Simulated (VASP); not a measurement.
# AlSi12N16 (a cell with a defect) in VASP: a series of runs, part 2 of 2

VASP 6.6.1. The steps go on from the part before.

### 4 Single point, PBE

Contents of INCAR:

```
SYSTEM = AlSi12N16
PREC = Accurate
ENCUT = 520
EDIFF = 1E-6
ISMEAR = -1
SIGMA = 0.01
LREAL = .FALSE.
LASPH = .TRUE.
NELM = 120
ALGO = Normal
ISIF = 2
LWAVE = .FALSE.
LCHARG = .FALSE.
GGA = PE
NBANDS = 86
NELECT = 130.0
GGA_COMPAT = .FALSE.
```

Contents of KPOINTS:

```
Automatic mesh
0
Gamma
  1 1 1
  0.25 0.25 0.25
```

Contents of POSCAR:

```
AlSi12N16
1.0
    7.6633883300      0.0000000000      0.0000000000
   -3.8316941700      6.6366889800      0.0000000000
    0.0000000000      0.0000000000      5.8522780000
Si N Al
12 16 1
Direct
    0.2340199467      0.8271043010      0.3751754445
    0.4112022465      0.2378651470      0.1274127784
    0.8255366891      0.5883703473      0.1278423547
    0.1739102019      0.4081154034      0.3744210374
    0.5923926469      0.7659133968      0.3742390570
    0.7621393678      0.1730933909      0.1267665343
    0.2376013837      0.8267720571      0.8724730780
    0.4071668680      0.2338022777      0.6251003455
    0.8256958194      0.5918757097      0.6249800505
    0.1739420712      0.4108001758      0.8716111914
    0.5879738144      0.7615455561      0.8716574982
    0.7659645366      0.1726945475      0.6242577677
    0.3335910622      0.6676800756      0.3717540418
    0.6663508793      0.3327109356      0.1299253043
    0.9706694148      0.6718737330      0.3752352503
    0.3072576211      0.9734572495      0.1240122222
    0.6631590755      0.6912082235      0.1239975271
    0.3277706826      0.2995862856      0.3754471336
    0.0280413870      0.3362601452      0.1229714310
    0.7020104998      0.0281476201      0.3738651855
    0.3329220716      0.6667562716      0.8694077759
    0.6661629223      0.3320722135      0.6277439315
    0.9715107770      0.6650609985      0.8766191558
    0.2981533499      0.9716435439      0.6254275685
    0.6714566680      0.6998293899      0.6237823972
    0.3364909480      0.3085300526      0.8751498135
    0.0290116887      0.3283343557      0.6241390105
    0.6933339573      0.0261047339      0.8754372229
   -0.0009649854     -0.0009429401      0.0052875137
```

Potentials or basis: VASP PAW PBE potentials, release 64 (Si, N, Al).

Command:

```bash
$ cat potpaw_PBE.64/Si/POTCAR potpaw_PBE.64/N/POTCAR potpaw_PBE.64/Al/POTCAR > POTCAR
$ mpirun -np 1 vasp_std > vasp.out
```

OUTCAR:

```text
SYSTEM = AlSi12N16
   PREC = Accurate
   ENCUT = 520
   EDIFF = 1E-6
   ISMEAR = -1
   LREAL = .FALSE.
   LASPH = .TRUE.
   NELM = 120
   ISIF = 2
   GGA = PE
   NELECT = 130.0

 ion  position               nearest neighbor table
   1  0.234  0.827  0.375-  13 1.73  24 1.75  15 1.76  16 1.76   7 2.91   7 2.94   4 3.01   5 3.01
                             8 3.08   3 3.08   9 3.09   2 3.10
   2  0.411  0.238  0.127-  14 1.71  18 1.74  26 1.76  16 1.77  29 2.84   8 2.91   8 2.94   3 2.96
                             6 2.97   4 3.08   1 3.10  10 3.12   7 3.12
   3  0.826  0.588  0.128-  14 1.71  15 1.74  23 1.76  17 1.78  29 2.83   9 2.91   9 2.94   2 2.96
                             6 2.97   1 3.08   5 3.09  11 3.12   7 3.13
   4  0.174  0.408  0.374-  13 1.74  18 1.75  27 1.75  19 1.76  10 2.91  10 2.94   5 3.00   1 3.01
                             2 3.08   8 3.09  12 3.09   6 3.10
   5  0.592  0.766  0.374-  13 1.73  20 1.75  25 1.75  17 1.75  11 2.91  11 2.94   4 3.00   1 3.01
                             6 3.08  12 3.08   9 3.08   3 3.09
   6  0.762  0.173  0.127-  14 1.71  20 1.74  28 1.77  19 1.78  29 2.83  12 2.91  12 2.94   2 2.97
                             3 2.97   5 3.08   4 3.10  11 3.12  10 3.12
   7  0.238  0.827  0.872-  21 1.71  24 1.74  16 1.77  23 1.78  29 2.85   1 2.91   1 2.94  11 2.97
                            10 2.97   8 3.08   9 3.10   2 3.12   3 3.13
   8  0.407  0.234  0.625-  22 1.74  24 1.75  18 1.75  26 1.75   2 2.91   2 2.94   9 3.00  12 3.01
                             7 3.08   1 3.08   4 3.09  10 3.09
   9  0.826  0.592  0.625-  22 1.74  25 1.75  15 1.75  23 1.76   3 2.91   3 2.94   8 3.00  12 3.01
[... 11 lines left out ...]
  17  0.663  0.691  0.124-   5 1.75  11 1.76   3 1.78  29 2.57
  18  0.328  0.300  0.375-   2 1.74   4 1.75   8 1.75
  19  0.028  0.336  0.123-  10 1.76   4 1.76   6 1.78
  20  0.702  0.028  0.374-   6 1.74   5 1.75  12 1.75
  21  0.333  0.667  0.869-  11 1.71   7 1.71  10 1.72
  22  0.666  0.332  0.628-  12 1.74   8 1.74   9 1.74
  23  0.972  0.665  0.877-   3 1.76   9 1.76   7 1.78
  24  0.298  0.972  0.625-   7 1.74   8 1.75   1 1.75
  25  0.671  0.700  0.624-  11 1.74   9 1.75   5 1.75
  26  0.336  0.309  0.875-   8 1.75   2 1.76  10 1.77
  27  0.029  0.328  0.624-  10 1.74   4 1.75  12 1.76
  28  0.693  0.026  0.875-  12 1.76   6 1.77  11 1.77  29 2.57
  29  0.999  0.999  0.005-  16 2.56  28 2.57  17 2.57   6 2.83   3 2.83   2 2.84   7 2.85  11 2.85
[... 202 lines left out ...]
   LEPSILON=     F    determine dielectric tensor
   LRPA    =     F    only Hartree local field effects (RPA)
 non-spin polarized calculation
  energy-cutoff  :      520.00
  volume of cell :      297.64
 maximum number of plane-waves:      8005
 NGX is ok and might be reduce to    60
   NGX = 29   NGY = 29   NGZ = 21

 number of electron     129.9999989 magnetization

 Free energy of the ion-electron system (eV)
  ---------------------------------------------------
  ext. energy  EPLUGINS =         0.00000000
  ---------------------------------------------------
  free energy    TOTEN  =      -237.98219435 eV

  energy without entropy =     -237.98219435  energy(sigma->0) =     -237.98219435

 E-fermi :   9.2160     XC(G=0): -11.0095

 val. band max:        8.9078129410   @ k =  -0.2500   0.5000   0.2500
 cond. band min:      10.8790421427   @ k =  -0.2500  -0.2500   0.2500
 fundamental gap:      1.9712292018
 Fermi energy:         9.2160353378

 k-point     1 :       0.2500    0.2500    0.2500
  band No.  band energies     occupation
      1     -10.3908      2.00000
      2      -9.9274      2.00000
      3      -9.8314      2.00000
      4      -9.1423      2.00000
      5      -8.8329      2.00000
      6      -8.7624      2.00000
[... 469 lines left out ...]
     76      13.2371      0.00000
     77      13.4683      0.00000
 [bands above 77 left out]

------------------------ aborting loop because EDIFF is reached ----------------------------------------

  FORCE on cell =-STRESS in cart. coord.  units (eV):
  Direction    XX          YY          ZZ          XY          YZ          ZX
  --------------------------------------------------------------------------------------
  -------------------------------------------------------------------------------------
  Total       -0.0205071      0.1955836    -12.2792464     -0.2100905     -0.0396906     -0.2325825
  in kB       -0.1103869      1.0527999    -66.0975024     -1.1308882     -0.2136492     -1.2519596
  external PRESSURE =     -21.7183631 kB  Pullay stress =       0.0000000 kB

 VOLUME and BASIS-vectors are now :
 -----------------------------------------------------------------------------
  energy-cutoff  :      520.00
  volume of cell :      297.64
      direct lattice vectors                 reciprocal lattice vectors
     7.663388330  0.000000000  0.000000000     0.130490582  0.075338772  0.000000000
    -3.831694170  6.636688980  0.000000000     0.000000000  0.150677545  0.000000000
     0.000000000  0.000000000  5.852278000     0.000000000  0.000000000  0.170873632

 POSITION                                       TOTAL-FORCE (eV/Angst)
 -----------------------------------------------------------------------------------
     -1.37582      5.48923      2.19563        -0.132782     -0.071526      0.014306
      2.23978      1.57864      0.74565        -0.046427      0.086254      0.018425
      4.07195      3.90483      0.74817         0.038246     -0.033343     -0.007454
     -0.23103      2.70854      2.19122        -0.047611     -0.007155      0.002837
      1.60499      5.08313      2.19015        -0.003416     -0.020593      0.087927
      5.17733      1.14877      0.74187         0.083345      0.105435     -0.035424
[... 21 lines left out ...]
      5.21326      0.17325      5.12330        -0.040459      0.207804     -0.020527
      3.82791      6.63043      0.03094         0.003148     -0.001707      0.008398
 -----------------------------------------------------------------------------------
    total drift:                               -0.000093     -0.000102     -0.000195

  FREE ENERGIE OF THE ION-ELECTRON SYSTEM (eV)
  ---------------------------------------------------
  free  energy   TOTEN  =      -237.9821943537 eV

  energy  without entropy=     -237.9821943537  energy(sigma->0) =     -237.98219435
```

Wall time 7.2 min (1 thread of Intel Xeon 8259CL, shared host); peak memory 0.48 GiB.

What came out:

- Free energy: -237.9822 eV
- Largest force: 0.213 eV/Å

Forces on the atoms (eV/Å):
```
Si  -0.133 -0.072  0.014
Si  -0.046  0.086  0.018
Si   0.038 -0.033 -0.007
Si  -0.048 -0.007  0.003
Si  -0.003 -0.021  0.088
Si   0.083  0.105 -0.035
Si  -0.091 -0.109  0.050
Si   0.012  0.013 -0.091
Si   0.046  0.005  0.006
Si  -0.051  0.053  0.010
Si   0.051 -0.090 -0.014
Si   0.127  0.064 -0.014
N   -0.024 -0.057  0.110
N    0.020  0.011 -0.094
N    0.108  0.063 -0.039
N    0.046 -0.200  0.003
N    0.085  0.017 -0.115
N    0.044  0.009 -0.120
N   -0.024 -0.080  0.052
N   -0.072  0.043  0.049
N   -0.014 -0.014  0.090
N    0.026  0.066 -0.112
N    0.024  0.078 -0.067
N    0.064 -0.040 -0.047
N   -0.044 -0.002  0.114
N   -0.087 -0.030  0.121
N   -0.100 -0.067  0.039
N   -0.040  0.208 -0.021
Al   0.003 -0.002  0.008
```

Caveat: the cell carries a net charge on a neutralising background, which shifts energy and pressure; the cell is charged against a uniform background, so pressure and absolute levels hang on convention.

### 5 Single point, PBE

Contents of INCAR:

```
PREC     = Accurate       # precision mode
ENCUT    = 520            # plane-wave cutoff, eV
EDIFF    = 1E-6           # SCF threshold, eV
ISMEAR   = -1             # smearing method
SIGMA    = 0.01           # smearing width, eV
LREAL    = False          # projectors in reciprocal space
LASPH    = True           # aspherical terms in the spheres
NELM     = 120            # most SCF steps
ALGO     = Normal         # electronic algorithm
ISIF     = 2              # what is computed and relaxed
LWAVE    = False          # write WAVECAR
LCHARG   = False          # write CHGCAR
GGA      = PE             # functional
NELECT   = 130.0        
NBANDS   = 86             # bands
GGA_COMPAT= False
```

KPOINTS is that of step 4.

Contents of POSCAR:

```
AlSi12N16
1.0
    7.6633883300      0.0000000000      0.0000000000
   -3.8316941700      6.6366889800      0.0000000000
    0.0000000000      0.0000000000      5.8522780000
Si N Al
12 16 1
Direct
    0.2331324050      0.8266025448      0.3739738611
    0.4069190755      0.2332842483      0.1279563274
    0.8255698436      0.5922362810      0.1268916138
    0.1740778234      0.4076713566      0.3735914459
    0.5921192272      0.7662069166      0.3720716958
    0.7660243107      0.1735070008      0.1264357230
    0.2369837311      0.8262552331      0.8770251516
    0.4114276475      0.2375901605      0.6248987147
    0.8253082412      0.5895124831      0.6241612241
    0.1748541218      0.4130567228      0.8770899127
    0.5901594124      0.7638414299      0.8743930141
    0.7620569296      0.1737357293      0.6232805414
    0.3330768258      0.6672782186      0.3699834492
    0.6658363454      0.3326036532      0.1303029350
    0.9704301971      0.6705486747      0.3769216022
    0.2987026865      0.9714707167      0.1246306139
    0.6709420195      0.6997652013      0.1228504524
    0.3282697593      0.2997910564      0.3770355749
    0.0290973994      0.3292934182      0.1237188322
    0.7005055348      0.0284132646      0.3756972926
    0.3345573808      0.6681159858      0.8726010624
    0.6664396867      0.3334123396      0.6276863471
    0.9710768879      0.6629911411      0.8753751958
    0.3053823334      0.9727178747      0.6265039016
    0.6624424413      0.6911539796      0.6225133187
    0.3332759202      0.3054619564      0.8768964837
    0.0288880350      0.3339131918      0.6259036225
    0.6940926724      0.0281741393      0.8738117020
    0.0029760690      0.0040981279     -0.2489266573
```

Command:

```bash
$ cat potpaw_PBE.64/Si/POTCAR potpaw_PBE.64/N/POTCAR potpaw_PBE.64/Al/POTCAR > POTCAR
$ mpirun -np 1 vasp_std > vasp.out
```

Run time: 7.6 min. Hardware: 1 thread of Intel Xeon 8259CL, shared host; peak memory 0.48 GiB.

It converged, with:

| Property | Result |
| --- | --- |
| Free energy | -237.9823 eV |
| Largest force | 0.205 eV/Å |

Forces in eV/Å, atoms in the order of the input:
```
Si  -0.054 -0.084  0.096
Si   0.004  0.054 -0.027
Si   0.069 -0.048 -0.039
Si  -0.068  0.036  0.050
Si  -0.015 -0.050  0.016
Si   0.063  0.089 -0.095
Si  -0.109 -0.114  0.022
Si  -0.043  0.103 -0.017
Si   0.029 -0.008  0.001
Si  -0.013 -0.027 -0.017
Si   0.015 -0.103  0.037
Si   0.130  0.133 -0.022
N   -0.029 -0.024  0.099
N    0.031  0.028 -0.097
N    0.050  0.111 -0.092
N    0.000 -0.076  0.019
N   -0.001  0.052 -0.019
N    0.004 -0.043  0.015
N   -0.063 -0.108  0.100
N   -0.001  0.069 -0.016
N   -0.046 -0.009  0.073
N    0.044  0.004 -0.074
N    0.106  0.088  0.061
N    0.085 -0.102 -0.156
N    0.047 -0.015  0.146
N   -0.025  0.039 -0.139
N   -0.117 -0.072 -0.077
N   -0.086  0.087  0.152
Al  -0.009 -0.009  0.001
```

Levels at points of the mesh, in eV from the Fermi level:
```
           k point  band 63  band 64  band 65  band 66  band 67  band 68
(0.25, 0.25, 0.25)    -2.80    -2.61    -0.29     1.70     2.73     2.81
```

Caveat: the cell carries a net charge on a neutralising background, which shifts energy and pressure; the cell is charged against a uniform background, so pressure and absolute levels hang on convention.

### 6 Single point, PBE

Contents of INCAR:

```
SYSTEM = AlSi12N16
ALGO     = Normal         ! electronic algorithm
EDIFF    = 1E-6           ! SCF threshold, eV
ENCUT    = 520            ! plane-wave cutoff, eV
GGA      = PE             ! functional
GGA_COMPAT= .False.      
ISIF     = 2              ! what is computed and relaxed
ISMEAR   = -1             ! smearing method
LASPH    = .True.         ! aspherical terms in the spheres
LCHARG   = .False.        ! write CHGCAR
LREAL    = .False.        ! projectors in reciprocal space
LWAVE    = .False.        ! write WAVECAR
NBANDS   = 86             ! bands
NELECT   = 130.0        
NELM     = 120            ! most SCF steps
PREC     = Accurate       ! precision mode
SIGMA    = 0.01           ! smearing width, eV
```

KPOINTS is that of step 5.

Contents of POSCAR:

```
AlSi12N16
1.0
    7.6633883300      0.0000000000      0.0000000000
   -3.8316941700      6.6366889800      0.0000000000
    0.0000000000      0.0000000000      5.8522780000
Si N Al
12 16 1
Direct
    0.2372907613      0.8273429743      0.3733887898
    0.4071152111      0.2342018746      0.1258598788
    0.8257286134      0.5921490388      0.1256526091
    0.1740357218      0.4116099170      0.3722601695
    0.5879355393      0.7619627822      0.3724289926
    0.7659166091      0.1731089107      0.1250646330
    0.2340613404      0.8275605526      0.8758895254
    0.4110337847      0.2381271753      0.6281511234
    0.8256565304      0.5891727052      0.6284609173
    0.1739565176      0.4084045536      0.8751843299
    0.5924641520      0.7663779356      0.8750073048
    0.7617657698      0.1735725455      0.6277463237
    0.3329752731      0.6674248279      0.3701502218
    0.6661041208      0.3324781388      0.1283708669
    0.9714613841      0.6644989713      0.3772129417
    0.2982069817      0.9721052199      0.1262130746
    0.6717362460      0.7004858920      0.1245761052
    0.3365785019      0.3091942392      0.3758948225
    0.0290518650      0.3285386744      0.1247973866
    0.6936820589      0.0266553097      0.3763228609
    0.3335693072      0.6679562676      0.8725651789
    0.6663247836      0.3334093260      0.6305833387
    0.9707008423      0.6721568561      0.8759348069
    0.3077134580      0.9739544854      0.6248775263
    0.6633956424      0.6920018422      0.6247285245
    0.3278950504      0.3000753849      0.8761991484
    0.0279773161      0.3357039944      0.6236116945
    0.7017586343      0.0285583671      0.8747040042
   -0.0013150841      0.0003525855     -0.4974264722
```

Potentials or basis: VASP PAW PBE potentials, release 64 (Si, N, Al).

Command:

```bash
$ cat potpaw_PBE.64/Si/POTCAR potpaw_PBE.64/N/POTCAR potpaw_PBE.64/Al/POTCAR > POTCAR
$ mpirun -np 1 vasp_std > vasp.out
```

OUTCAR:

```text
SYSTEM = AlSi12N16
   EDIFF = 1E-6
   ENCUT = 520
   GGA = PE
   ISIF = 2
   ISMEAR = -1
   LASPH = .True.
   LREAL = .False.
   NELECT = 130.0
   NELM = 120
   PREC = Accurate

 ion  position               nearest neighbor table
   1  0.237  0.827  0.373-  13 1.71  16 1.74  24 1.76  15 1.78  29 2.85   7 2.91   7 2.94   5 2.97
                             4 2.97   2 3.08   3 3.10   8 3.12   9 3.12
   2  0.407  0.234  0.126-  14 1.74  16 1.75  26 1.75  18 1.75   8 2.91   8 2.94   3 3.00   6 3.01
                             1 3.08   7 3.08  10 3.08   4 3.09
[... 751 lines left out ...]
  Total       -0.0715078      0.2220122    -12.2580792     -0.2173007     -0.0564568     -0.2337599
  in kB       -0.3849169      1.1950614    -65.9835625     -1.1696997     -0.3038995     -1.2582974
  external PRESSURE =     -21.7244727 kB  Pullay stress =       0.0000000 kB

 VOLUME and BASIS-vectors are now :
 -----------------------------------------------------------------------------
  energy-cutoff  :      520.00
  volume of cell :      297.64
      direct lattice vectors                 reciprocal lattice vectors
     7.663388330  0.000000000  0.000000000     0.130490582  0.075338772  0.000000000
    -3.831694170  6.636688980  0.000000000     0.000000000  0.150677545  0.000000000
     0.000000000  0.000000000  5.852278000     0.000000000  0.000000000  0.170873632

 POSITION                                       TOTAL-FORCE (eV/Angst)
 -----------------------------------------------------------------------------------
     -1.35167      5.49082      2.18517        -0.068594     -0.127924      0.042219
      2.22249      1.55433      0.73657         0.017026      0.027499     -0.092807
      4.05894      3.92991      0.73535         0.045123      0.009340      0.006574
     -0.24346      2.73173      2.17857        -0.045820      0.039443      0.010118
      1.58597      5.05691      2.17956         0.049731     -0.090582     -0.017242
      5.20622      1.14887      0.73191         0.123745      0.079529     -0.023275
[... 21 lines left out ...]
      5.26842      0.18953      5.11901        -0.065565      0.045732      0.051786
      7.65196      0.00234      2.94120        -0.001854      0.005923      0.003150
 -----------------------------------------------------------------------------------
    total drift:                               -0.000214      0.000240      0.000226

  FREE ENERGIE OF THE ION-ELECTRON SYSTEM (eV)
  ---------------------------------------------------
  free  energy   TOTEN  =      -237.9822654574 eV

  energy  without entropy=     -237.9822654574  energy(sigma->0) =     -237.98226546
```

stdout:

```text
POSCAR found type information on POSCAR SiN Al
 POSCAR found :  3 types and      29 ions
 scaLAPACK will be used
 -----------------------------------------------------------------------------
|                                                                             |
|                                                                             |
|     You have a (more or less) 'large supercell' and for larger cells it     |
|     might be more efficient to use real-space projection operators.         |
|     Therefore, try LREAL= Auto in the INCAR file.                           |
|     Mind: For very accurate calculation, you might also keep the            |
|     reciprocal projection scheme (i.e. LREAL=.FALSE.).                      |
|                                                                             |
 -----------------------------------------------------------------------------

 LDA part: xc-table for (Slater+PW92), standard interpolation
 POSCAR, INCAR and KPOINTS ok, starting setup
 FFT: planning ... GRIDC
 FFT: planning ... GRID_SOFT
 FFT: planning ... GRID
 WAVECAR not read
 entering main loop
 the old and the new charge density differ
 old charge density:   131.00000 new  130.00000
    0.405E+01
```

Wall time 8.7 min (1 thread of Intel Xeon 8259CL, shared host); peak memory 0.48 GiB.

What came out:

* Free energy: -237.9823 eV
* Largest force: 0.209 eV/Å

Forces on the atoms (eV/Å):
```
Si  -0.069 -0.128  0.042
Si   0.017  0.027 -0.093
Si   0.045  0.009  0.007
Si  -0.046  0.039  0.010
Si   0.050 -0.091 -0.017
Si   0.124  0.080 -0.023
Si  -0.127 -0.083  0.022
Si  -0.041  0.107  0.020
Si   0.043 -0.048 -0.006
Si  -0.047 -0.015 -0.012
Si  -0.011 -0.022  0.090
Si   0.089  0.119 -0.042
N   -0.028 -0.004  0.094
N    0.029  0.047 -0.108
N    0.025  0.087 -0.064
N    0.058 -0.046 -0.045
N   -0.046 -0.007  0.116
N   -0.083 -0.028  0.118
N   -0.112 -0.067  0.050
N   -0.045  0.201 -0.013
N   -0.031 -0.047  0.106
N    0.022  0.006 -0.090
N    0.115  0.070 -0.044
N    0.038 -0.205  0.005
N    0.084  0.020 -0.116
N    0.044  0.004 -0.118
N   -0.030 -0.077  0.057
N   -0.066  0.046  0.052
Al  -0.002  0.006  0.003
```

Levels at points of the mesh, in eV from the Fermi level:
```
           k point  band 62  band 63  band 64  band 65  band 66  band 67  band 68  band 69
(0.25, 0.25, 0.25)    -2.95    -2.81    -2.61    -0.38     1.91     2.74     2.89     2.97
```

Caveat: the cell carries a net charge on a neutralising background, which shifts energy and pressure; the cell is charged against a uniform background, so pressure and absolute levels hang on convention.
